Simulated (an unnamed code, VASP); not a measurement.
One calculation of Cu, two programs

Contents of INCAR:

```
SYSTEM = Cu
ALGO = Normal ; EDIFF = 1E-6
ENCUT = 600 ; GGA = PS
GGA_COMPAT = .FALSE. ; ISIF = 2
ISMEAR = -1 ; LASPH = .TRUE.
LCHARG = .TRUE. ; LELF = .TRUE.
LREAL = .FALSE. ; LVHAR = .TRUE.
LWAVE = .FALSE. ; NBANDS = 18
NELM = 120 ; PREC = Accurate
SIGMA = 0.1
```

KPOINTS

```
k-points
0
G
  18 18 9
  0 0 0
```

POSCAR

```
Cu
1.0
   -1.6472379018      1.3564520837      1.2080100265
    1.3564520837     -1.6472379018      1.2080100265
    3.0824797769      3.0824797769     -1.7405847847
Cu
2
Direct
    0.9586026563      0.0413973437      0.0000000000
    0.7913973437      0.2086026563      0.5000000000
```

Input for the unnamed code:

```yaml
crystal:
  lattice:
    - [-1.6472379018, 1.3564520837, 1.2080100265]
    - [1.3564520837, -1.6472379018, 1.2080100265]
    - [3.0824797769, 3.0824797769, -1.7405847847]
  atoms:
    - { symbol: Cu, position: [0.9586026563, 0.0413973437, 0.0] }
    - { symbol: Cu, position: [0.7913973437, 0.2086026563, 0.5] }
hamiltonian:
  xc: pbesol
  pseudopotentials:
    kind: paw
    paw:
      Cu: "pseudopotentials/Cu.paw"
basis:
  ecutwfc: 420
  fft_grid_basis: typed
kpoints:
  mp_grid: { grid: [18, 18, 9], shift: [0, 0, 0] }
magnetization:
  spin_polarized: false
scf:
  occupations: { method: fermi_dirac, width: 0.1 }
  lower_state_search: "off"
output:
  stress: true
```

Alike in both runs: task single point; functional PBEsol; k mesh 18 × 18 × 9; occupations fermi-dirac, width 0.1 eV; no spin polarisation.

```csv
,VASP,unnamed code
version,VASP 6.6.1,unnamed code
potentials or method,"VASP PAW PBE potentials, release 64 (Cu)","plane waves (420 eV) with PAW, scalar-relativistic"
plane-wave cutoff (eV),600,420
valence electrons in the cell,22,38
```

The unnamed code gave:

| Property | Result |
| --- | --- |
| pressure (GPa) | 17.0 |
| traceless stress, the component that is largest in VASP (GPa) | 0.27 |

**Question.** Which values does VASP return?

**Answer.** Pressure (GPa): 17.8; traceless stress, the component that is largest in VASP (GPa): 0.25.

VASP's potentials were made for PBE, not for PBEsol, and the unnamed code warns of the same on its side. VASP's potentials hold 22 valence electrons a cell and the unnamed code's 38, so a difference there can come from the potentials and not from the codes.

Cost of the runs:

|  | unnamed code | VASP |
| --- | --- | --- |
| wall time | 4 s | not given |
| run on | 2 threads | 1 core |
| processor | AMD EPYC 9R45 (Zen 5) | virtual AMD Turin |
| launch command | `dft run input.yaml --threads 2 --pin off --max-ram 5120MiB --backend cpu --events-out ev --progress --plain --runs-dir out` | `mpirun -np 1 vasp_std > vasp.out` |

Each run was timed once on a shared host, so it is rough. A run may also have computed things that aren't shown. The unnamed code was a development build.
